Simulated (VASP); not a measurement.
Here is a VASP 6.6.1 calculation.

INCAR

```
SYSTEM = Sc2Si2Ru
PREC = Accurate ; ENCUT = 400
EDIFF = 1E-6 ; ISMEAR = -1
SIGMA = 0.2628 ; LREAL = .FALSE.
LASPH = .TRUE. ; NELM = 120
ALGO = Normal ; ISIF = 2
LWAVE = .FALSE. ; LCHARG = .TRUE.
GGA = PE ; LELF = .TRUE.
LVHAR = .TRUE. ; NBANDS = 104
ISYM = 0 ; GGA_COMPAT = .FALSE.
```

File KPOINTS:

```
Automatic mesh
0
Gamma
  1 1 1
  0.25 0.25 0.25
```

File POSCAR:

```
Sc2Si2Ru
1.0
    7.1532990000      0.1894690000     -0.0642930000
    0.1894690000      7.2287690000      0.1340270000
   -0.0642930000      0.1340270000      6.9630970000
Sc Si Ru
8 8 4
Direct
    0.8726745784      0.4620922254      1.1237979353
    0.5502555526      0.0115568203      0.2760044351
    0.7429618607      0.7519156486      0.5732667875
    1.1414208895     -0.1489354732      0.6834686847
    0.4739344982      0.5252071248      0.2456976738
    0.4759743906      0.2691494555      0.9000452712
    0.1075427382      0.4561879475      0.6030179880
    1.0923417452      0.7864545611      0.1122964081
    0.2943719493      0.7854865045      0.4003532704
    0.1032947112      0.1844650467      0.9095603336
    0.2336835050      0.4838958864      1.0033324395
    0.7505794853      0.4426754863      0.7491447469
    0.3646588653      0.9025317652      0.9734292640
    0.9218100748      0.1528483124      0.3668844674
    0.6730038702     -0.2127753539      0.9436420432
    0.8460888291      0.0844508213      0.7600701094
    0.6826825042      0.2856371725      0.4671498348
    0.1934214379      0.1237230962      0.2589250744
    0.4436718506      0.5797551876      0.6860006612
    0.5241850712      1.0208996165      0.6594244368
```

Potentials or basis: VASP PAW PBE potentials, release 64 (Sc_sv, Si, Ru_pv).

Command:

```console
$ cat potpaw_PBE.64/Sc_sv/POTCAR potpaw_PBE.64/Si/POTCAR potpaw_PBE.64/Ru_pv/POTCAR > POTCAR
$ mpirun -np 1 vasp_std > vasp.out
```

**Question.** Estimate the pressure.

**Answer.** 9.1 GPa.

**Question.** Estimate the largest force.

**Answer.** 4.132 eV/Å.

Forces in eV/Å, atoms in the order of the input:
```
Sc   0.121 -0.622 -0.324
Sc   1.314  0.229 -0.530
Sc   0.590  0.588 -1.631
Sc  -1.027  2.077  1.729
Sc   1.005  0.029  0.869
Sc   1.219 -2.044 -0.273
Sc   0.118 -1.597 -0.641
Sc  -3.799  1.467  0.699
Si   1.697 -0.262  0.179
Si   0.604 -0.101  1.502
Si  -2.226  0.101 -1.508
Si   0.904 -0.636  0.731
Si   1.064  1.025 -0.980
Si   1.031 -1.820  0.355
Si   0.453  0.133  0.371
Si  -1.831 -0.329 -0.678
Ru  -2.707  2.351  1.363
Ru   2.633  0.245 -1.724
Ru  -0.182  1.425 -0.063
Ru  -0.980 -2.259  0.554
```

Caveat: the k points lie up to 0.90 Å⁻¹ apart, too coarse for converged energies, forces and pressures; the atoms stand as in a frame of molecular dynamics; so wide a smearing shifts energies and pressures.

The PBE single point behind this (20 atoms in its input) took 2.5 min (wall time) on one MPI rank of Intel Xeon 8481C. The host was shared, so the time is rough.
